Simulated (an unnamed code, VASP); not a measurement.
MoS2: VASP beside the unnamed code

```
Mo S
1.0
     3.09844    0.00000    0.00000
    -1.54922    2.68333    0.00000
     0.00000    0.00000   11.44555
Mo S
2 4
Direct
  0.33333 0.66667 0.25000
  0.66667 0.33333 0.75000
  0.33333 0.66667 0.61391
  0.66667 0.33333 0.11391
  0.33333 0.66667 0.88609
  0.66667 0.33333 0.38609
```

Alike in both runs: task single point; functional r2SCAN; dispersion D3(BJ); k mesh 15 × 15 × 4; occupations gaussian, width 0.02 eV; no spin polarisation.

```csv
,VASP,unnamed code
version,VASP 6.6.1,unnamed code
potentials or method,"VASP PAW PBE potentials, release 64 (Mo_sv, S)","scalar-relativistic, plane waves, PAW"
plane-wave cutoff (eV),520,500
valence electrons in the cell,52,52
```

The unnamed code gave:

- gap on the k mesh at the Fermi level (eV): 0.56
- least direct gap on the mesh (eV): 1.92
- pressure (GPa): 9.6
- traceless stress, the component that is largest in VASP (GPa): 0.00

Question: What did VASP give for the same quantities?

Answer: gap on the k mesh at the Fermi level (eV): 0.58; least direct gap on the mesh (eV): 1.93; pressure (GPa): 9.7; traceless stress, the component that is largest in VASP (GPa): -0.06.

VASP's potentials were made for PBE, not for r2SCAN. The unnamed code's warnings: dispersion damping borrowed.

Run times:

|  | VASP | unnamed code |
| --- | --- | --- |
| wall time | not given | 11 s |
| run on | 1 core | 4 threads |
| processor | Intel Xeon Platinum 8488C (Sapphire Rapids) | Arm Neoverse V1 |
| launch command | `mpirun -np 1 vasp_std > vasp.out` | `dft run input.yaml --threads 4 --pin off --max-ram 10240MiB --backend cpu --events-out ev --progress --plain --runs-dir out` |

Each run was timed once on a host shared with other jobs, which can slow it. A time includes anything else that the run computed. The unnamed code was a development build. These times show the scale of the cost.
